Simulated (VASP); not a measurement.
CdS: single point with LDA

CdS:

```
Cd S
1.0
     4.25235    0.00000    0.00000
     0.00000    6.92937    0.00000
     0.00000    0.00000    6.81830
Cd S
4 4
Direct
  0.50000 0.00000 0.00000
  0.00000 0.50000 0.16668
  0.00000 0.00000 0.50000
  0.50000 0.50000 0.66666
  0.50000 0.62300 0.00000
  0.00000 0.12300 0.16668
  0.00000 0.62300 0.50000
  0.50000 0.12300 0.66666
```

```yaml
Program: VASP 6.6.1
Task: single point
Functional: LDA
Potentials_or_basis: VASP PAW LDA potentials, release 64 (Cd, S)
Cutoff: 500 eV
k_mesh: 4 × 4 × 4
Occupations: gaussian, width 0.1 eV
Spin: no spin polarisation
Dipole_correction: no
Further_INCAR_settings: ALGO = Normal; EDIFF = 1e-06; NBANDS = 46
```

The pressure is -2.2 GPa and the largest force is 0.636 eV/Å. The band gap on the k mesh is 0.77 eV.

Forces on the atoms (eV/Å):
```
Cd   0.000 -0.290  0.478
Cd   0.000 -0.290 -0.478
Cd   0.000 -0.290  0.478
Cd   0.000 -0.290 -0.478
S    0.000  0.290  0.566
S    0.000  0.290 -0.566
S    0.000  0.290  0.565
S    0.000  0.290 -0.565
```

Stress tensor (GPa, compression positive):
```
-4.06  0.00  0.00
 0.00 -4.94  0.00
 0.00  0.00  2.42
```

Levels at points of the mesh, in eV from the valence-band top:
| k point | band 32 | band 33 | band 34 | band 35 | band 36 | band 37 | band 38 | band 39 | band 40 | band 41 |
| --- | --- | --- | --- | --- | --- | --- | --- | --- | --- | --- |
| (0.00, 0.00, 0.00) | -0.84 | -0.68 | -0.25 | -0.19 | 0.00 | 0.77 | 2.58 | 3.10 | 3.22 | 4.69 |
| (0.50, 0.00, 0.00) | -2.59 | -1.49 | -1.49 | -1.30 | -1.30 | 4.05 | 4.05 | 4.47 | 4.47 | 5.23 |
| (0.00, 0.50, 0.00) | -1.49 | -0.53 | -0.53 | -0.34 | -0.34 | 2.50 | 2.50 | 2.87 | 2.87 | 4.92 |
| (0.50, 0.50, 0.00) | -2.15 | -1.43 | -1.43 | -1.43 | -1.43 | 3.84 | 3.84 | 3.84 | 3.84 | 5.89 |
| (0.00, 0.00, 0.50) | -1.59 | -0.69 | -0.69 | -0.64 | -0.64 | 2.54 | 2.54 | 3.57 | 3.57 | 5.42 |
| (0.50, 0.00, 0.50) | -1.75 | -1.40 | -1.40 | -0.77 | -0.77 | 3.39 | 3.39 | 3.94 | 3.94 | 4.64 |
| (0.00, 0.50, 0.50) | -1.49 | -1.17 | -1.17 | -1.17 | -1.17 | 3.34 | 3.34 | 3.34 | 3.34 | 5.14 |
| (0.50, 0.50, 0.50) | -1.59 | -1.27 | -1.27 | -1.27 | -1.27 | 3.13 | 3.13 | 3.13 | 3.13 | 5.10 |

Wall time 7.3 min on 1 thread of AMD EPYC 9755 128-Core Processor, with other jobs on the host, peak memory 0.31 GiB.

Caveat: the stress differs along the axes, from -5 to 2 GPa; semilocal functionals underestimate gaps, and a narrow one can read as zero.
